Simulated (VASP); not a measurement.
Input of a VASP 6.6.1 run:

The input POSCAR:

```
TiO
1.0
    2.8514707066     -0.0186689576      0.0252839089
   -1.4419031449      2.5007213170     -0.0140188111
    0.0493645122     -0.0031040501      5.6366670166
Ti O
2 2
Direct
    0.3630438548      0.6707408381      0.2568738809
    0.6864664936      0.3345497843      0.7217019283
    0.0198768609      0.0681682329     -0.0084931828
    0.0579966001      0.0243690062      0.4966656685
```

INCAR.step1

```
PREC = Accurate
ENCUT = 520
ISMEAR = 0
SIGMA = 0.1
LREAL = False
LASPH = True
NELM = 80
NBANDS = 26
GGA = PE
ALGO = Normal
EDIFF = 1E-4
LWAVE = True
LCHARG = False
```

INCAR.step2

```
PREC = Accurate
ENCUT = 520
EDIFF = 1E-6
ISMEAR = 0
SIGMA = 0.1
LREAL = False
LASPH = True
NELM = 80
ALGO = Normal
ISIF = 2
LWAVE = False
LCHARG = True
METAGGA = R2SCAN
LMIXTAU = True
LELF = True
LVHAR = True
NBANDS = 26
ISTART = 1
```

Contents of KPOINTS:

```
regular mesh
0
Gamma
  12 12 6
```

Potentials or basis: VASP PAW PBE potentials, release 64 (Ti_sv, O).

Command:

```bash
$ cat potpaw_PBE.64/Ti_sv/POTCAR potpaw_PBE.64/O/POTCAR > POTCAR
$ cp INCAR.step1 INCAR
$ mpirun -np 1 vasp_std > vasp.out
$ cp INCAR.step2 INCAR
$ mpirun -np 1 vasp_std > vasp.out
```

Q: What does it give for the pressure?

A: -4.1 GPa.

Q: Predict the largest force.

A: 3.138 eV/Å.

Stress tensor (GPa, compression positive):
```
-2.06  1.68 -0.60
 1.68 -4.69  1.30
-0.60  1.30 -5.41
```

Caveat: the cell differs from its parent crystal (atoms moved at random and the cell strained at random); the PAW data sets were made with another functional, which shifts forces and pressure a little.

Time and hardware: the r2SCAN single point behind this (4 atoms in its input) took 18 min on one MPI rank of Intel Xeon 6975P-C. The host was shared, so the time is rough.
